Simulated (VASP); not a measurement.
Set up this calculation in VASP 6.6.1, as the native input.

| Quantity | Value |
| --- | --- |
| Task | single point |
| Functional | PBE |
| Potentials or basis | VASP PAW PBE potentials, release 64 (In_d, W_sv) |
| Cutoff | 520 eV |
| k mesh | 6 × 6 × 4 |
| Occupations | gaussian, width 0.1 eV |
| Spin | no spin polarisation |
| Dipole correction | no |
| Further INCAR settings | ALGO = Fast; EDIFF = 1e-06; NBANDS = 42 |

The structure of InW4 lies in POSCAR:

```
InW4
1.0
    5.3443667669      0.0000000000      0.0000000000
   -2.6721833834      4.6283573873      0.0000000000
    0.0000000000      0.0000000000      4.9647206884
In W
1 4
Direct
    0.0000000000      0.0000000000      0.0000000000
    0.5000000000      0.0000000000      0.0000000000
    0.0000000000      0.5000000000      0.0000000000
    0.5000000000      0.5000000000      0.0000000000
    0.0000000000      0.0000000000      0.5000000000
```

The cell was generated, and may not be a known phase.

The input as run:

INCAR

```
  ALGO = Fast
  EDIFF = 1E-6
  ENCUT = 520
  GGA = PE
  ISIF = 2
  ISMEAR = 0
  LASPH = T
  LCHARG = F
  LREAL = F
  LWAVE = F
  NBANDS = 42
  NELM = 60
  PREC = Accurate
  SIGMA = 0.1
```

KPOINTS

```
k-points
0
Gamma
  6 6 4
```

Potentials or basis: VASP PAW PBE potentials, release 64 (In_d, W_sv).

Run with:

```sh
$ cat potpaw_PBE.64/In_d/POTCAR potpaw_PBE.64/W_sv/POTCAR > POTCAR
$ mpirun -np 1 vasp_std > vasp.out
```

Results of the run:

```json
{"Pressure": "0.2 GPa", "Band gap on the k mesh": "zero (an odd number of electrons rules out a gap without spin polarisation)"}
```

Caveat: spin-orbit coupling is left out, which moves the levels of the heavy elements.

It took 7.4 min on 1 thread of AMD EPYC 7R13, with other jobs on the host, peak memory 0.29 GiB.
